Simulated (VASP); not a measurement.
Set up this calculation in VASP 6.6.1, as the native input.

```yaml
Task: relaxation of the atoms
Functional: LDA
Potentials_or_basis: VASP PAW LDA potentials, release 64 (Al, N)
Cutoff: 520 eV
k_mesh: 8 × 8 × 6
Occupations: gaussian, width 0.01 eV
Spin: no spin polarisation
Dipole_correction: no
Further_INCAR_settings: ALGO = Normal; EDIFF = 1e-06; IBRION = 2; EDIFFG = -0.002; NSW = 50
```

The structure of AlN lies in POSCAR:

```
AlN
1.0
    3.0887730631      0.0000000000      0.0000000000
   -1.5443865316      2.6749559392      0.0000000000
    0.0000000000      0.0000000000      4.9679684501
Al N
2 2
Direct
    0.3333333333      0.6666666667     -0.0009923830
    0.6666666667      0.3333333333      0.4990076170
    0.3333333333      0.6666666667      0.3809923830
    0.6666666667      0.3333333333      0.8809923830
```

This cell differs from its parent crystal: z stretched by +0.5 %, x and y held.

The input as run:

INCAR

```
SYSTEM = AlN
PREC     = Accurate       ! precision mode
ENCUT    = 520            ! plane-wave cutoff, eV
EDIFF    = 1E-6           ! SCF threshold, eV
ISMEAR   = 0              ! smearing method
SIGMA    = 0.01           ! smearing width, eV
LREAL    = .False.        ! projectors in reciprocal space
LASPH    = .True.         ! aspherical terms in the spheres
NELM     = 100            ! most SCF steps
ALGO     = Normal         ! electronic algorithm
ISIF     = 2              ! what is computed and relaxed
LWAVE    = .False.        ! write WAVECAR
LCHARG   = .False.        ! write CHGCAR
IBRION   = 2              ! ionic algorithm
NSW      = 50             ! ionic steps
EDIFFG   = -0.002         ! ionic threshold
```

KPOINTS

```
Automatic mesh
0
Gamma
  8 8 6
  0 0 0
```

Potentials or basis: VASP PAW LDA potentials, release 64 (Al, N).

Launch:

```console
$ cat potpaw_LDA.64/Al/POTCAR potpaw_LDA.64/N/POTCAR > POTCAR
$ mpirun -np 1 vasp_std > vasp.out
```

It gave:

* Energy gained by relaxing: 0.1 meV/atom
* Ionic steps: 3
* Pressure after relaxing: -0.4 GPa
* Band gap on the k mesh: 4.41 eV

Caveat: the cell differs from its parent crystal (z stretched by +0.5 %, x and y held).

It took 20 s on 1 thread of Intel Xeon 8481C (shared host), peak memory 0.14 GiB.
